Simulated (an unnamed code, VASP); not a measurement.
**BW16: VASP beside the unnamed code**

```xyz
17
Lattice="6.3200 0.0000 0.0000 0.0000 6.3200 0.0000 0.0000 0.0000 6.3200" Properties=species:S:1:pos:R:3 pbc="T T T"
W    -0.0008    0.0155    0.0594
W     3.1593   -0.0601   -0.0157
W    -0.0008    3.1483    0.0593
W    -0.0006    0.0153    3.1925
W     1.9170    1.5820    1.6248
W     3.1593    3.2241   -0.0158
W     3.1593   -0.0601    3.2681
W     4.4017    1.5818    1.6274
W    -0.0006    3.1485    3.1925
W     1.5887    4.7419    1.6263
W     1.5891    1.5819    4.7853
W     3.1593    3.2240    3.2681
W     4.7299    4.7418    1.6261
W     4.7295    1.5820    4.7866
W     1.5563    4.7420    4.7864
W     4.7624    4.7420    4.7859
B     6.3193    1.5819    1.6260
```

Alike in both runs: functional LDA; k mesh 3 × 3 × 3; occupations gaussian, width 0.05 eV; no spin polarisation.

The unnamed code relaxed the structure, and its values are those at the end. VASP's run is a single point on that final structure, the one shown.

```csv
,VASP,unnamed code
version,VASP 6.6.1,unnamed code
potentials or method,"VASP PAW LDA potentials, release 64 (W_sv, B)","scalar-relativistic, plane waves, PAW"
plane-wave cutoff (eV),520,420
valence electrons in the cell,227,227
```

The unnamed code gave:

| Item | Value |
| --- | --- |
| rms of the force components (eV/Å) | 0.006 |

**Question.** Which values does VASP return?

**Answer.** rms of the force components (eV/Å): 0.017.

The unnamed code warns that its potentials were made for another functional, while VASP's fit it. LDA's correlation is that of Perdew and Zunger in VASP and of Perdew and Wang (1992) in the unnamed code.

Spin-orbit coupling is off throughout.

How long it took:

- unnamed code: 116 s of wall time on 4 threads of an Arm Neoverse V2, started by `dft run input.yaml --threads 4 --pin off --max-ram 10240MiB --backend cpu --events-out ev --progress --plain --runs-dir out`.

Each time is that of a single run on a host shared with other jobs, which can slow it. The unnamed code's time covers its whole relaxation, of 9 steps. The unnamed code was a development build. These times show the scale of the cost.
